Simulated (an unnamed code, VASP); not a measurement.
## One calculation of Al3BN2, two programs

```xyz
6
Lattice="2.8734 0.0000 0.0000 -1.4367 2.4885 0.0000 0.0000 0.0000 7.8600" Properties=species:S:1:pos:R:3 pbc="T T T"
Al    0.0000    1.6590    5.4991
Al    1.4367    0.8295    2.3609
Al    0.0000    0.0000    0.0000
B     0.0000    0.0000    3.9300
N     0.0000    1.6590    1.1741
N     1.4367    0.8295    6.6859
```

Change from the starting cell: species swapped into the NaFe2O3 type (P-3m1, No. 164).

Alike in both runs: functional PBE; k mesh 6 × 6 × 2; occupations gaussian, width 0.1 eV; no spin polarisation.

The unnamed code relaxed the structure, and its values are those at the end. VASP's run is a single point on that final structure, the one shown.

```csv
,VASP,unnamed code
version,VASP 6.6.1,unnamed code
potentials or method,"VASP PAW PBE potentials, release 64 (Al, B, N)","scalar-relativistic, plane waves, PAW"
plane-wave cutoff (eV),520,420
valence electrons in the cell,22,22
```

```tsv
	VASP	unnamed code	unnamed code less VASP
gap on the k mesh at the Fermi level (eV)	none	none	-
pressure (GPa)	-0.4	-0.2	+0.20
rms of the force components (eV/Å)	0.007	0.009	+0.0020
```

A gap of «none» marks a metal or a gap that the smearing closes.

The k mesh is coarse, so the values compare programs but aren't converged.

Time and hardware:

|  | unnamed code | VASP |
| --- | --- | --- |
| wall time | 8.5 s | not given |
| run on | 1 thread | 1 core |
| processor | Intel Xeon at 2.7 GHz | Intel Xeon 6975P-C (Granite Rapids) |
| launch command | `dft run input.yaml --threads 1 --pin off --max-ram 2560MiB --backend cpu --events-out ev --progress --plain --runs-dir out` | `mpirun -np 1 vasp_std > vasp.out` |

Each run was timed once on a shared host, so it is rough. The unnamed code's time covers its whole relaxation, of 6 steps. The unnamed code was a development build. These times show the scale of the cost.
